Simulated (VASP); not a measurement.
# TaAs3Pt2 (Imm2) in VASP: a series of runs

The runs below take TaAs3Pt2 through single point, with PBEsol, r2SCAN+rVV10.

Program: VASP 6.6.1. These are calculated values, not measurements. Logs are shortened: lines on timing, memory, paths and dates and some standing lists are left out, and cuts for length are marked.

### 1 The cell of the first run

Symmetry: Imm2, No. 44, orthorhombic system. Conventional cell: a = 5.353 Å, b = 5.566 Å, c = 6.853 Å, α = 90.00°, β = 90.00°, γ = 90.00°. Within 3.6 Å of Ta (site symmetry mm2) lie 10 As at 2.77 to 3.45 Å and 6 Pt at 2.96 to 3.13 Å. Within 3.4 Å of As (site symmetry m) lie 4 Pt at 2.54 to 2.62 Å and 5 As at 2.67 to 3.33 Å and 3 Ta at 2.77 to 3.25 Å. Within 3.5 Å of As (site symmetry mm2) lie 6 Pt at 2.60 to 3.25 Å and 4 Ta at 3.01 to 3.45 Å and 6 As at 3.11 to 3.33 Å. Within 3.4 Å of Pt (site symmetry m) lie 7 As at 2.54 to 3.25 Å and 2 Pt at 2.71 to 2.85 Å and 3 Ta at 2.96 to 3.13 Å.

### 2 Single point, PBEsol

File INCAR:

```
PREC = Accurate ; ENCUT = 520
EDIFF = 1E-7 ; ISMEAR = -1
SIGMA = 0.03 ; LREAL = False
LASPH = True ; NELM = 80
ALGO = Normal ; ISIF = 2
LWAVE = False ; LCHARG = False
GGA = PS ; NBANDS = 32
```

File KPOINTS:

```
regular mesh
0
Gamma
  6 6 6
```

File POSCAR:

```
TaAs3Pt2
1.0
   -2.6766441947      2.7831297265      3.4264572867
    2.6766441947     -2.7831297265      3.4264572867
    2.6766441947      2.7831297265     -3.4264572867
Ta As Pt
1 3 2
Direct
   -0.0023725052     -0.0023725052      0.0000000000
    0.6444137901      0.3937854309      0.7493716408
    0.6444137901      0.8950421493      0.2506283592
    0.1989512665      0.6989512665      0.5000000000
    0.6260062546      0.3822968292      0.2437094254
    0.1385874038      0.3822968292      0.7562905746
```

Potentials or basis: VASP PAW PBE potentials, release 64 (Ta_pv, As, Pt).

On the command line:

```bash
cat potpaw_PBE.64/Ta_pv/POTCAR potpaw_PBE.64/As/POTCAR potpaw_PBE.64/Pt/POTCAR > POTCAR
mpirun -np 1 vasp_std > vasp.out
```

OUTCAR:

```text
PREC = Accurate
   ENCUT = 520
   EDIFF = 1E-7
   ISMEAR = -1
   LREAL = False
   LASPH = True
   NELM = 80
   ISIF = 2
   GGA = PS

 ion  position               nearest neighbor table
   1  0.998  0.998  0.000-   2 2.77   3 2.77   6 2.96   5 2.96   4 3.01   4 3.01   5 3.13   6 3.13
                             6 3.13   5 3.13   3 3.25   2 3.25   2 3.25   3 3.25
   2  0.644  0.394  0.749-   6 2.54   5 2.54   5 2.62   6 2.62   3 2.67   3 2.68   1 2.77   1 3.25
                             1 3.25
   3  0.644  0.895  0.251-   6 2.54   5 2.54   5 2.62   6 2.62   2 2.67   2 2.68   1 2.77   1 3.25
                             1 3.25
   4  0.199  0.699  0.500-   6 2.60   5 2.60   1 3.01   1 3.01
   5  0.626  0.382  0.244-   2 2.54   3 2.54   4 2.60   3 2.62   2 2.62   6 2.71   6 2.85   1 2.96
                             1 3.13   1 3.13
   6  0.139  0.382  0.756-   2 2.54   3 2.54   4 2.60   3 2.62   2 2.62   5 2.71   5 2.85   1 2.96
                             1 3.13   1 3.13

  LATTYP: Found a body centered orthorhombic cell.
 ALAT       =     5.3532883894
 B/A-ratio  =     1.0397832226
 C/A-ratio  =     1.2801317760

  Lattice vectors:

 A1 = (  -2.6766441947,   2.7831297265,   3.4264572867)
 A2 = (   2.6766441947,  -2.7831297265,   3.4264572867)
 A3 = (   2.6766441947,   2.7831297265,  -3.4264572867)

Analysis of symmetry for initial positions (statically):
=====================================================================
 Subroutine PRICEL returns:
 Original cell was already a primitive cell.

 Routine SETGRP: Setting up the symmetry group for a
 body centered orthorhombic supercell.

 Subroutine GETGRP returns: Found  4 space group operations
 (whereof  4 operations were pure point group operations)
 out of a pool of  8 trial point group operations.

The static configuration has the point symmetry C_2v.

Analysis of symmetry for dynamics (positions and initial velocities):
=====================================================================
 Subroutine PRICEL returns:
 Original cell was already a primitive cell.

 Routine SETGRP: Setting up the symmetry group for a
 body centered orthorhombic supercell.

 Subroutine GETGRP returns: Found  4 space group operations
 (whereof  4 operations were pure point group operations)
 out of a pool of  8 trial point group operations.

The dynamic configuration has the point symmetry C_2v.

 Subroutine INISYM returns: Found  4 space group operations
 (whereof  4 operations are pure point group operations),
 and found     1 'primitive' translations

----------------------------------------------------------------------------------------

                                     Primitive cell

  volume of cell :     102.1009

  direct lattice vectors                    reciprocal lattice vectors
    -2.676644195  2.783129726  3.426457287     0.000000000  0.179653861  0.145923313
     2.676644195 -2.783129726  3.426457287     0.186801070  0.000000000  0.145923313
     2.676644195  2.783129726 -3.426457287     0.186801070  0.179653861  0.000000000

  length of vectors
     5.162445618  5.162445618  5.162445618     0.231450044  0.237040615  0.259172046

  position of ions in fractional coordinates (direct lattice)
     0.997627495  0.997627495  0.000000000
     0.644413790  0.393785431  0.749371641
     0.644413790  0.895042149  0.250628359
     0.198951267  0.698951267  0.500000000
     0.626006255  0.382296829  0.243709425
     0.138587404  0.382296829  0.756290575

  ion indices of the primitive-cell ions
   primitive index   ion index
                 1           1
                 2           2
                 3           3
                 4           4
                 5           5
                 6           6

----------------------------------------------------------------------------------------

 KPOINTS: regular mesh

Automatic generation of k-mesh.
 Grid dimensions read from file:
 generate k-points for:    6    6    6

 Generating k-lattice:

  Cartesian coordinates                     Fractional coordinates (reciprocal lattice)
     0.000000000  0.029942310  0.024320552     0.166666667  0.000000000  0.000000000
     0.031133512  0.000000000  0.024320552     0.000000000  0.166666667 -0.000000000
     0.031133512  0.029942310  0.000000000     0.000000000 -0.000000000  0.166666667

  Length of vectors
     0.038575007  0.039506769  0.043195341

  Shift w.r.t. Gamma in fractional coordinates (k-lattice)
     0.000000000  0.000000000  0.000000000

 Subroutine IBZKPT returns following result:
 ===========================================

 Found     46 irreducible k-points:

 Following reciprocal coordinates:
            Coordinates               Weight
  0.000000  0.000000  0.000000      1.000000
  0.166667 -0.000000  0.000000      4.000000
  0.333333 -0.000000  0.000000      4.000000
  0.500000 -0.000000  0.000000      2.000000
  0.000000  0.166667 -0.000000      4.000000
  0.166667  0.166667 -0.000000      8.000000
[... 16 lines left out ...]
 -0.166667  0.166667  0.166667      2.000000
  0.166667  0.333333  0.166667      4.000000
 [... further k-points ...]
   k-points           NKPTS =     46   k-points in BZ     NKDIM =     46   number of bands    NBANDS=     32
   number of dos      NEDOS =    301   number of ions     NIONS =      6
   total plane-waves  NPLWV =  64000
   dimension x,y,z NGX =    40 NGY =   40 NGZ =   40
   dimension x,y,z NGXF=    80 NGYF=   80 NGZF=   80
   ions per type =               1   3   2
   NGX,Y,Z   is equivalent  to a cutoff of  12.88, 12.88, 12.88 a.u.
   NGXF,Y,Z  is equivalent  to a cutoff of  25.76, 25.76, 25.76 a.u.
 SYSTEM =  unknown system
   PREC   = accura    normal or accurate (medium, high low for compatibility)
   ISTART =      0    job   : 0-new  1-cont  2-samecut
   ICHARG =      2    charge: 1-file 2-atom 10-const
   ISPIN  =      1    spin polarized calculation?
   LNONCOLLINEAR =      F non collinear calculations
   LSORBIT =      F    spin-orbit coupling
   LASPH  =      T    aspherical Exc in radial PAW
   ENCUT  =  520.0 eV  38.22 Ry    6.18 a.u.   9.60  9.60  9.60*2*pi/ulx,y,z
   NELM   =     80;   NELMIN=  2; NELMDL= -5     # of ELM steps
   EDIFF  = 0.1E-06   stopping-criterion for ELM
   LREAL  =      F    real-space projection
   EDIFFG = 0.1E-05   stopping-criterion for IOM
   NSW    =      0    number of steps for IOM
   IBRION =     -1    ionic relax: 0-MD 1-quasi-New 2-CG
   NFREE  =      0    steps in history (QN), initial steepest desc. (CG)
   ISIF   =      2    stress and relaxation
   ISYM   =      2    0-nonsym 1-usesym 2-fastsym
   POTIM  = 0.5000    time-step for ionic-motion
   TEBEG  =    0.0;   TEEND  =   0.0 temperature during run
   PSTRESS=    0.0 pullay stress
   NELECT =      46.0000    total number of electrons
   NUPDOWN=      -1.0000    fix difference up-down
   EMIN   =  10.00;   EMAX   =-10.00  energy-range for DOS
   EFERMI =   0.00;   METHOD = LEGACY
   ISMEAR =    -1;   SIGMA  =   0.03  broadening in eV -4-tet -1-fermi 0-gaus
   EFERMI_NEDOS =   21; number of points for ismear=-14 and -15
   IALGO  =     38    algorithm
   IMIX   =      4    mixing-type and parameters
     AMIX     =   0.40;   BMIX     =  1.00
     AMIX_MAG =   1.60;   BMIX_MAG =  1.00
  volume/ion in A,a.u.               =      17.02       114.84
  Fermi-wavevector in a.u.,A,eV,Ry     =   1.255021  2.371646 21.430231  1.575078
  Thomas-Fermi vector in A             =   2.388798
   LORBIT       =      0    0 simple, 1 ext, 2 COOP (PROOUT), +10 PAW based schemes
   GGA     = PS    functional components
   LHFCALC =     F    Hartree Fock is set to
   AEXX    =    0.0000 exact exchange contribution
   IVDW    =     0    specifies the selected vdW correction
   LEPSILON=     F    determine dielectric tensor
   LRPA    =     F    only Hartree local field effects (RPA)
 non-spin polarized calculation
  energy-cutoff  :      520.00
  volume of cell :      102.10
 maximum number of plane-waves:      2783
 NGX is ok and might be reduce to    40

 number of electron      46.0000003 magnetization

 Free energy of the ion-electron system (eV)
  ---------------------------------------------------
  ext. energy  EPLUGINS =         0.00000000
  ---------------------------------------------------
  free energy    TOTEN  =       -41.01349256 eV

  energy without entropy =      -41.00137973  energy(sigma->0) =      -41.00743615

 E-fermi :   8.4498     XC(G=0): -12.0976

 val. band max:        8.4359920601   @ k =  -0.3333  -0.3333   0.3333
 cond. band min:       8.4572136560   @ k =   0.3333   0.3333   0.1667
 fundamental gap:      0.0212215959
 Fermi energy:         8.4497507713

 k-point     1 :       0.0000    0.0000    0.0000
  band No.  band energies     occupation
      1     -27.2222      2.00000
      2     -27.1070      2.00000
      3     -26.9986      2.00000
      4      -6.4679      2.00000
      5      -2.4773      2.00000
      6      -2.3712      2.00000
[... 24 lines left out ...]
     31      11.9942      0.00000
     32      12.7913      0.00000

 k-point     2 :       0.1667   -0.0000    0.0000
  band No.  band energies     occupation
      1     -27.2225      2.00000
      2     -27.1071      2.00000
      3     -26.9988      2.00000
      4      -6.2850      2.00000
      5      -2.6572      2.00000
      6      -2.2948      2.00000
[... 24 lines left out ...]
     31      12.0008      0.00000
     32      12.3943      0.00000

 k-point     3 :       0.3333   -0.0000    0.0000
  band No.  band energies     occupation
      1     -27.2230      2.00000
      2     -27.1072      2.00000
      3     -26.9994      2.00000
      4      -5.8245      2.00000
      5      -3.1353      2.00000
      6      -2.1265      2.00000
[... 24 lines left out ...]
     31      12.0990      0.00000
     32      13.1774      0.00000

 k-point     4 :       0.5000   -0.0000    0.0000
  band No.  band energies     occupation
      1     -27.2233      2.00000
      2     -27.1073      2.00000
      3     -26.9996      2.00000
      4      -5.4999      2.00000
      5      -3.4827      2.00000
      6      -2.0326      2.00000
[... 654 lines left out ...]
     31      12.2575      0.00000
     32      12.7588      0.00000

 k-point    23 :      -0.1667    0.1667    0.1667
  band No.  band energies     occupation
      1     -27.2224      2.00000
      2     -27.1080      2.00000
      3     -26.9990      2.00000
      4      -5.8891      2.00000
      5      -3.4610      2.00000
      6      -2.2135      2.00000
[... 24 lines left out ...]
     31      11.9459      0.00000
     32      12.1282      0.00000

 k-point    24 :       0.1667    0.3333    0.1667
  band No.  band energies     occupation
      1     -27.2229      2.00000
      2     -27.1084      2.00000
      3     -26.9995      2.00000
      4      -4.6315      2.00000
      5      -4.3057      2.00000
      6      -2.9511      2.00000
[... 24 lines left out ...]
     31      12.4954      0.00000
     32      12.8167      0.00000

 [... further k-points ...]
[... 5 lines left out ...]
  --------------------------------------------------------------------------------------
  -------------------------------------------------------------------------------------
  Total        0.2169588      0.1315040      0.2151497      0.0000000      0.0000000      0.0000000
  in kB        3.4045401      2.0635750      3.3761510      0.0000000      0.0000000      0.0000000
  external PRESSURE =       2.9480887 kB  Pullay stress =       0.0000000 kB

 VOLUME and BASIS-vectors are now :
 -----------------------------------------------------------------------------
  energy-cutoff  :      520.00
  volume of cell :      102.10
      direct lattice vectors                 reciprocal lattice vectors
    -2.676644195  2.783129726  3.426457287     0.000000000  0.179653861  0.145923313
     2.676644195 -2.783129726  3.426457287     0.186801070  0.000000000  0.145923313
     2.676644195  2.783129726 -3.426457287     0.186801070  0.179653861  0.000000000

 POSITION                                       TOTAL-FORCE (eV/Angst)
 -----------------------------------------------------------------------------------
      0.00000      0.00000      6.83666        -0.000000     -0.000000      0.008146
      1.33496      2.78313      0.98966         0.005680     -0.000000     -0.020390
      1.34169      0.00000      4.41611        -0.005680      0.000000     -0.020390
      2.67664      0.00000      1.36340        -0.000000     -0.000000      0.025300
      0.00000      1.35655      2.61985         0.000000     -0.016274      0.003666
      2.67664      1.42658     -0.80661         0.000000      0.016274      0.003666
 -----------------------------------------------------------------------------------
    total drift:                                0.000000      0.000000     -0.000506

  FREE ENERGIE OF THE ION-ELECTRON SYSTEM (eV)
  ---------------------------------------------------
  free  energy   TOTEN  =       -41.0134925616 eV

  energy  without entropy=      -41.0013797313  energy(sigma->0) =      -41.00743615
```

It took 5 min on 1 thread of Intel Xeon 8259CL, shared host; peak memory 0.34 GiB.

What came out:

```
Free energy            : -41.0135 eV
Pressure               : 0.3 GPa
Largest force          : 0.025 eV/Å
Band gap on the k mesh : zero (bands 23 and 24 overlap by 0.63 eV)
```

Forces on the atoms (eV/Å):
```
Ta   0.000  0.000  0.008
As   0.006  0.000 -0.020
As  -0.006  0.000 -0.020
As   0.000  0.000  0.025
Pt   0.000 -0.016  0.004
Pt   0.000  0.016  0.004
```

Levels at points of the mesh, in eV from the Fermi level:
```
           k point  band 20  band 21  band 22  band 23  band 24  band 25  band 26  band 27
(0.00, 0.00, 0.00)    -2.59    -2.17    -1.60    -0.45     0.25     0.71     1.02     1.27
(0.50, 0.00, 0.00)    -2.11    -1.95    -0.91    -0.80     0.10     0.61     0.86     2.22
(0.00, 0.50, 0.00)    -2.37    -1.47    -0.63    -0.37     0.23     0.52     1.00     1.79
(0.50, 0.50, 0.00)    -1.64    -1.41    -0.77    -0.71    -0.36     0.64     0.83     1.15
(0.50, 0.50, 0.50)    -1.04    -0.25     0.14     0.27     0.53     0.58     1.63     2.71
```

Caveat: the PAW data sets were made with another functional, which shifts forces and pressure a little; spin-orbit coupling is left out, which moves the levels of the heavy elements.

[end of part 1 of 2]

The gap in the log of VASP goes by the Fermi energy; the results here count the filled bands.